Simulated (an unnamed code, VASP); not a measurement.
## Two plane-wave programs on SnO

The input POSCAR:

```
SnO
1.0
    3.8020000000      0.0000000000      0.0000000000
    0.0000000000      3.8020000000      0.0000000000
    0.0000000000      0.0000000000      4.8360000000
Sn O
2 2
Direct
    0.0000000000      0.4887566333      0.2331369141
    0.5000000000     -0.0112433667      0.7561369141
    0.0000000000      0.0000000000      0.0000000000
    0.5000000000      0.5000000000      0.0000000000
```

File INCAR.step1:

```
SYSTEM = SnO
  PREC = Accurate
  ENCUT = 520
  ISMEAR = 0
  SIGMA = 0.03
  LREAL = .FALSE.
  LASPH = .TRUE.
  NELM = 80
  NBANDS = 28
  GGA = PE
  ALGO = Normal
  EDIFF = 1E-4
  LWAVE = .TRUE.
  LCHARG = .FALSE.
```

File INCAR.step2:

```
SYSTEM = SnO
  PREC = Accurate
  ENCUT = 520
  EDIFF = 1E-7
  ISMEAR = 0
  SIGMA = 0.03
  LREAL = .FALSE.
  LASPH = .TRUE.
  NELM = 80
  ALGO = Normal
  ISIF = 2
  LWAVE = .FALSE.
  LCHARG = .TRUE.
  METAGGA = R2SCAN
  LMIXTAU = .TRUE.
  LELF = .TRUE.
  LVHAR = .TRUE.
  NBANDS = 28
  ISTART = 1
```

The input KPOINTS:

```
regular mesh
0
G
  10 10 8
  0 0 0
```

Input for the unnamed code:

```yaml
crystal:
  lattice:
    - [3.802, 0.0, 0.0]
    - [0.0, 3.802, 0.0]
    - [0.0, 0.0, 4.836]
  atoms:
    - { symbol: Sn, position: [0.0, 0.4887566333, 0.2331369141] }
    - { symbol: Sn, position: [0.5, -0.0112433667, 0.7561369141] }
    - { symbol: O, position: [0.0, 0.0, 0.0] }
    - { symbol: O, position: [0.5, 0.5, 0.0] }
basis:
  ecutwfc: 500
kpoints:
  mp_grid: { grid: [10, 10, 8] }
hamiltonian:
  xc: r2scan
scf:
  occupations: { method: gaussian, width: 0.03 }
output:
  forces: true
  stress: true
  eigenvalues: true
  write_density: true
  write_potential: true
  elf: true
  volumetric_format: npy
```

Change from the starting cell: all Sn atoms moved +0.050 Å, as atom 1 towards its neighbour atom 3 (O) at 2.224 Å.

Alike in both runs: task single point; functional r2SCAN; k mesh 10 × 10 × 8; occupations gaussian, width 0.03 eV; no spin polarisation.

|  | VASP | unnamed code |
| --- | --- | --- |
| version | VASP 6.6.1 | unnamed code |
| potentials or method | VASP PAW PBE potentials, release 64 (Sn_d, O) | scalar-relativistic, plane waves, PAW |
| plane-wave cutoff (eV) | 520 | 500 |
| valence electrons in the cell | 40 | 40 |

The unnamed code gave:

| Property | Result |
| --- | --- |
| gap on the k mesh at the Fermi level (eV) | 0.13 |
| least direct gap on the mesh (eV) | 2.23 |
| pressure (GPa) | 0.2 |
| traceless stress, the component that is largest in VASP (GPa) | -0.19 |
| rms of the force components (eV/Å) | 0.156 |

Task: Estimate VASP's values.

Result: gap on the k mesh at the Fermi level (eV): 0.14; least direct gap on the mesh (eV): 2.21; pressure (GPa): 0.8; traceless stress, the component that is largest in VASP (GPa): -0.25; rms of the force components (eV/Å): 0.148.

VASP's potentials were made for PBE, not for r2SCAN. Atom by atom the forces differ by 0.058 eV/Å (rms over components).

Cost of the runs:

|  | unnamed code | VASP |
| --- | --- | --- |
| wall time | 48 s | not given |
| run on | 1 thread | 1 core |
| processor | Intel Xeon 6975P-C (Granite Rapids) | Intel Xeon Platinum 8259CL (Skylake/Cascade Lake) |
| launch command | `dft run input.yaml --threads 1 --pin off --max-ram 2560MiB --backend cpu --events-out ev --progress --plain --runs-dir out` | `mpirun -np 1 vasp_std > vasp.out` |

Each run was timed once on a host shared with other jobs, which can slow it. A time includes anything else that the run computed. The unnamed code was a development build.
